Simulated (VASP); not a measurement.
Write the native input for VASP 6.6.1 that does the following.

| Item | Value |
| --- | --- |
| Task | single point |
| Functional | PBE |
| Potentials or basis | VASP PAW PBE potentials, release 64 (Ca_sv) |
| Cutoff | 520 eV |
| k mesh | 12 × 12 × 12 |
| Occupations | fermi-dirac, width 0.0612256 eV |
| Spin | no spin polarisation |
| Dipole correction | no |
| Further INCAR settings | ALGO = Normal; EDIFF = 1e-06; NBANDS = 11 |

The structure of Ca lies in POSCAR:

```
Ca
1.0
   -2.2213166310      2.2213166310      2.2213166310
    2.2213166310     -2.2213166310      2.2213166310
    2.2213166310      2.2213166310     -2.2213166310
Ca
1
Direct
    0.0000000000      0.0000000000      0.0000000000
```

This isn't the form of Ca at room conditions, which is fcc.

The input as run:

INCAR

```
SYSTEM = Ca
PREC = Accurate ; ENCUT = 520
EDIFF = 1E-6 ; ISMEAR = -1
SIGMA = 0.06122561905347299 ; LREAL = .FALSE.
LASPH = .TRUE. ; NELM = 80
ALGO = Normal ; ISIF = 2
LWAVE = .FALSE. ; LCHARG = .FALSE.
GGA = PE ; NBANDS = 11
```

KPOINTS

```
Automatic mesh
0
G
  12 12 12
  0 0 0
```

Potentials or basis: VASP PAW PBE potentials, release 64 (Ca_sv).

Launch:

```sh
$ cat potpaw_PBE.64/Ca_sv/POTCAR > POTCAR
$ mpirun -np 1 vasp_std > vasp.out
```

It gave:

```json
{
  "Pressure": "-0.6 GPa",
  "Band gap on the k mesh": "zero (bands 5 and 6 overlap by 0.40 eV)"
}
```

Wall time 13 s on 1 thread of Intel(R) Xeon(R) 6975P-C (Granite Rapids) (shared host), peak memory 0.18 GiB.
